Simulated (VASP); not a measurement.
Write the native input for VASP 6.6.1 that does the following.

| Property | Result |
| --- | --- |
| Task | single point |
| Functional | PBE |
| Potentials or basis | VASP PAW PBE potentials, release 64 (Nb_sv, N) |
| Cutoff | 520 eV |
| k mesh | 8 × 8 × 1 |
| Occupations | gaussian, width 0.1 eV |
| Spin | collinear spin, ferromagnetic start |
| Starting moments | [0.0, 0.0, 0.0, 0.0, 3.0] μB |
| Dipole correction | yes |
| Further INCAR settings | ALGO = Normal; EDIFF = 1e-06; NBANDS = 40 |

The structure of Nb4N lies in POSCAR:

```
Nb4N
1.0
    3.3111160015      0.0000000000      0.0000000000
    0.0000000000      3.3111160015      0.0000000000
    0.0000000000      0.0000000000     21.7993006655
Nb N
4 1
Direct
    0.5000000000      0.5000000000      0.1834921249
    0.0000000000      0.0000000000      0.2594375887
    0.5000000000      0.5000000000      0.3336918596
    0.0000000000      0.0000000000      0.4036505941
    0.3750000000      0.3750000000      0.4701664894
```

The input as run:

INCAR

```
SYSTEM = Nb4N
PREC = Accurate
ENCUT = 520
EDIFF = 1E-6
ISMEAR = 0
SIGMA = 0.1
LREAL = .FALSE.
LASPH = .TRUE.
NELM = 150
ALGO = Normal
ISIF = 2
LWAVE = .FALSE.
LCHARG = .FALSE.
ISPIN = 2
MAGMOM = 0 0 0 0 3
LORBIT = 11
LMAXMIX = 4
LDIPOL = .TRUE.
IDIPOL = 3
DIPOL = 0.5 0.5 0.330
GGA = PE
NBANDS = 40
```

KPOINTS

```
regular mesh
0
G
  8 8 1
  0 0 0
```

Potentials or basis: VASP PAW PBE potentials, release 64 (Nb_sv, N).

Command:

```console
$ cat potpaw_PBE.64/Nb_sv/POTCAR potpaw_PBE.64/N/POTCAR > POTCAR
$ mpirun -np 1 vasp_std > vasp.out
```

It gave:

```yaml
Largest_force: 5.902 eV/Å
Net_moment: 0.00 μB per cell
Valence_electrons_inside_the_program's_atomic_spheres: Nb 10.58, 10.69, 10.77, 10.50; N 3.36
```

It took 25 min on 1 thread of Intel Xeon 8259CL, on a shared host, peak memory 0.62 GiB.
